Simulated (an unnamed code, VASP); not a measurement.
**TiSi2: VASP beside the unnamed code**

```xyz
48
Lattice="4.8081 8.2722 0.0000 4.8081 -8.2722 0.0000 -4.8081 0.0000 -8.5560" Properties=species:S:1:pos:R:3 pbc="T T T"
Ti    2.4041    0.0000    0.0000
Ti    1.2020    2.0680   -2.1390
Ti    0.0000    0.0000   -4.2780
Ti   -1.2020    2.0680   -6.4170
Ti    4.8081   -4.1361    0.0000
Ti    3.6061   -2.0680   -2.1390
Ti    2.4041   -4.1361   -4.2780
Ti    1.2020   -2.0680   -6.4170
Ti    4.8081    4.1361    0.0000
Ti    3.6061    6.2041   -2.1390
Ti    2.4041    4.1361   -4.2780
Ti    1.2020    6.2041   -6.4170
Ti    7.2122    0.0000    0.0000
Ti    6.0102    2.0680   -2.1390
Ti    4.8081    0.0000   -4.2780
Ti    3.6061    2.0680   -6.4170
Si    2.4041    2.7856    0.0000
Si    2.4041   -2.7856    0.0000
Si    1.2020   -3.4185   -2.1390
Si    1.2020   -0.7176   -2.1390
Si    0.0000    2.7856   -4.2780
Si    0.0000   -2.7856   -4.2780
Si   -1.2020   -3.4185   -6.4170
Si   -1.2020   -0.7176   -6.4170
Si    4.8081   -1.3504    0.0000
Si    4.8081   -6.9217    0.0000
Si    3.6061   -7.5546   -2.1390
Si    3.6061   -4.8537   -2.1390
Si    2.4041   -1.3504   -4.2780
Si    2.4041   -6.9217   -4.2780
Si    1.2020   -7.5546   -6.4170
Si    1.2020   -4.8537   -6.4170
Si    4.8081    6.9217    0.0000
Si    4.8081    1.3504    0.0000
Si    3.6061    0.7176   -2.1390
Si    3.6061    3.4185   -2.1390
Si    2.4041    6.9217   -4.2780
Si    2.4041    1.3504   -4.2780
Si    1.2020    0.7176   -6.4170
Si    1.2020    3.4185   -6.4170
Si    7.2122    2.7856    0.0000
Si    7.2122   -2.7856    0.0000
Si    6.0102   -3.4185   -2.1390
Si    6.0102   -0.7176   -2.1390
Si    4.8081    2.7856   -4.2780
Si    4.8081   -2.7856   -4.2780
Si    3.6061   -3.4185   -6.4170
Si    3.6061   -0.7176   -6.4170
```

Alike in both runs: task single point; functional PBE; k mesh 1 × 1 × 1; occupations methfessel-paxton of order 1, width 0.1 eV; no spin polarisation.

|  | VASP | unnamed code |
| --- | --- | --- |
| version | VASP 6.6.1 | unnamed code |
| potentials or method | VASP PAW PBE potentials, release 64 (Ti_sv, Si) | plane-wave PAW DFT |
| plane-wave cutoff (eV) | 520 | 420 |
| valence electrons in the cell | 320 | 320 |

```csv
,VASP,unnamed code,unnamed code less VASP
rms of the force components (eV/Å),0.278,0.279,+0.0013
```

The functional is the same, so the differences come from potentials, cutoffs and numerics.

The k mesh is coarse, so the values compare programs but aren't converged.

How long it took:

- unnamed code: 1.2 s of wall time on 8 threads of an Intel Xeon 6975P-C (Granite Rapids), started by `dft run input.yaml --threads 8 --pin off --max-ram 19783MiB --backend cpu --events-out ev --progress --plain --runs-dir out`.

Each time is that of a single run on a shared host, so it is rough. A time includes anything else that the run computed. The unnamed code was a development build. These times show the scale of the cost.
